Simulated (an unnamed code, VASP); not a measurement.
# C in VASP and in the unnamed code

```
CELL_PARAMETERS angstrom
0.00000 1.68013 1.76313
1.68013 0.00000 1.76313
1.68013 1.68013 0.00000
ATOMIC_POSITIONS crystal
C 0.50000 0.50000 0.50000
C 0.75000 0.75000 0.75000
```

Alike in both runs: task single point; functional LDA; k mesh 12 × 12 × 12; occupations gaussian, width 0.05 eV; no spin polarisation.

|  | VASP | unnamed code |
| --- | --- | --- |
| version | VASP 6.6.1 | unnamed code |
| potentials or method | VASP PAW LDA potentials, release 64 (C), cutoff 520 eV | scalar-relativistic, plane waves, PAW |
| valence electrons in the cell | 8 | 8 |

|  | VASP | unnamed code | unnamed code less VASP |
| --- | --- | --- | --- |
| gap on the k mesh at the Fermi level (eV) | 3.80 | 3.81 | +0.009 |
| least direct gap on the mesh (eV) | 5.45 | 5.45 | -0.003 |

LDA's correlation is that of Perdew and Zunger in VASP and of Perdew and Wang (1992) in the unnamed code.

Run times:

|  | VASP | unnamed code |
| --- | --- | --- |
| wall time | not given | 1.3 s |
| run on | 1 core | 1 thread |
| processor | Intel Xeon 6975P-C | Arm Neoverse V2 |
| launch command | `mpirun -np 1 vasp_std > vasp.out` | `dft run input.yaml --threads 1 --pin off --max-ram 2048MiB --backend cpu --events-out ev --progress --plain --runs-dir out` |

Each run was timed once on a shared host, so it is rough. A time includes anything else that the run computed. The unnamed code was a development build.
